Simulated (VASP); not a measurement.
## WS2: single point with PBEsol

System: WS2, a slab with vacuum.

```
CELL_PARAMETERS angstrom
3.18321 0.00000 0.00000
-1.59160 2.75674 0.00000
0.00000 0.00000 23.66876
ATOMIC_POSITIONS crystal
W 0.66667 0.33333 0.36268
W 0.33333 0.66667 0.63732
S 0.66667 0.33333 0.70318
S 0.33333 0.66667 0.42856
S 0.66667 0.33333 0.57144
S 0.33333 0.66667 0.29682
```

```yaml
Program: VASP 6.6.1
Task: single point
Functional: PBEsol
Potentials_or_basis: VASP PAW PBE potentials, release 64 (W_sv, S)
Cutoff: 500 eV
k_mesh: 6 × 6 × 1
Occupations: gaussian, width 0.01 eV
Spin: no spin polarisation
Dipole_correction: no
Further_INCAR_settings: ALGO = Normal; EDIFF = 1e-06; NBANDS = 35
```

```
Largest force          : 0.089 eV/Å
Band gap on the k mesh : 1.46 eV (least direct gap 1.76 eV)
```

Forces in eV/Å, atoms in the order of the input:
```
W    0.000  0.000 -0.007
W    0.000  0.000  0.007
S    0.000  0.000 -0.089
S    0.000  0.000 -0.063
S    0.000  0.000  0.063
S    0.000  0.000  0.089
```

Levels at points of the mesh, in eV from the valence-band top:
```csv
k point,band 22,band 23,band 24,band 25,band 26,band 27,band 28,band 29,band 30,band 31
"(0.00, 0.00, 0.00)",-1.97,-1.96,-1.96,-0.49,0.00,2.58,2.58,2.58,2.58,2.76
"(0.50, 0.00, 0.00)",-2.39,-1.62,-1.57,-1.28,-1.23,2.52,2.53,2.94,3.03,3.58
```

It took 72 s on 1 thread of Intel(R) Xeon(R) Processor (Emerald Rapids) (shared host), peak memory 0.32 GiB.

Caveat: there is no dipole correction, which matters where the two faces differ; the PAW data sets were made with another functional, which shifts forces and pressure a little; spin-orbit coupling is left out, which moves the levels of the heavy elements.
